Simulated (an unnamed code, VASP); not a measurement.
# One calculation of HfB2, two programs

The input INCAR:

```
SYSTEM = HfB2
  PREC = Accurate
  ENCUT = 520
  EDIFF = 1E-6
  ISMEAR = 0
  SIGMA = 0.1
  LREAL = .False.
  LASPH = .True.
  NELM = 80
  ALGO = Normal
  ISIF = 2
  LWAVE = .False.
  LCHARG = .False.
  GGA = PS
  NBANDS = 15
```

The input KPOINTS:

```
regular mesh
0
Gamma
  18 18 12
  0 0 0
```

Contents of POSCAR:

```
HfB2
1.0
    3.1400000000      0.0000000000      0.0000000000
   -1.5700000000      2.7193197679      0.0000000000
    0.0000000000      0.0000000000      3.4800000000
Hf B
1 2
Direct
    0.0000000000      0.0000000000      0.0000000000
    0.3333333333      0.6666666667      0.5000000000
    0.6666666667      0.3333333333      0.5000000000
```

Input for the unnamed code:

```yaml
crystal:
  lattice:
    - [3.14, 0.0, 0.0]
    - [-1.57, 2.7193197679, 0.0]
    - [0.0, 0.0, 3.48]
  atoms:
    - { symbol: Hf, position: [0.0, 0.0, 0.0] }
    - { symbol: B, position: [0.3333333333, 0.6666666667, 0.5] }
    - { symbol: B, position: [0.6666666667, 0.3333333333, 0.5] }
basis:
  ecutwfc: 420
kpoints:
  mp_grid: { grid: [18, 18, 12] }
hamiltonian:
  xc: pbesol
scf:
  occupations: { method: gaussian, width: 0.1 }
output:
  forces: true
  stress: true
  eigenvalues: true
  populations: true
```

Alike in both runs: task single point; functional PBEsol; k mesh 18 × 18 × 12; occupations gaussian, width 0.1 eV; no spin polarisation.

|  | VASP | unnamed code |
| --- | --- | --- |
| version | VASP 6.6.1 | unnamed code |
| potentials or method | VASP PAW PBE potentials, release 64 (Hf_pv, B) | scalar-relativistic, plane waves, PAW |
| plane-wave cutoff (eV) | 520 | 420 |
| valence electrons in the cell | 16 | 32 |

```tsv
	VASP	unnamed code	unnamed code less VASP
gap on the k mesh at the Fermi level (eV)	none	none	-
pressure (GPa)	-4.5	-4.4	+0.11
traceless stress, the component that is largest in VASP (GPa)	-0.85	-1.03	-0.177
```

VASP's potentials were made for PBE, not for PBEsol. A gap of «none» marks a metal or a gap that the smearing closes. VASP's potentials hold 16 valence electrons a cell and the unnamed code's 32, so a difference there can come from the potentials and not from the codes.

Spin-orbit coupling is off throughout.

How long it took:

|  | unnamed code | VASP |
| --- | --- | --- |
| wall time | 9.5 s | not given |
| run on | 1 thread | 1 core |
| processor | Arm Neoverse V1 | Intel Xeon Platinum 8559C (Emerald Rapids) |
| launch command | `dft run input.yaml --threads 1 --pin off --max-ram 2560MiB --backend cpu --events-out ev --progress --plain --runs-dir out` | `mpirun -np 1 vasp_std > vasp.out` |

Each run was timed once on a shared host, so it is rough. A time includes anything else that the run computed. The unnamed code was a development build. These times show the scale of the cost.
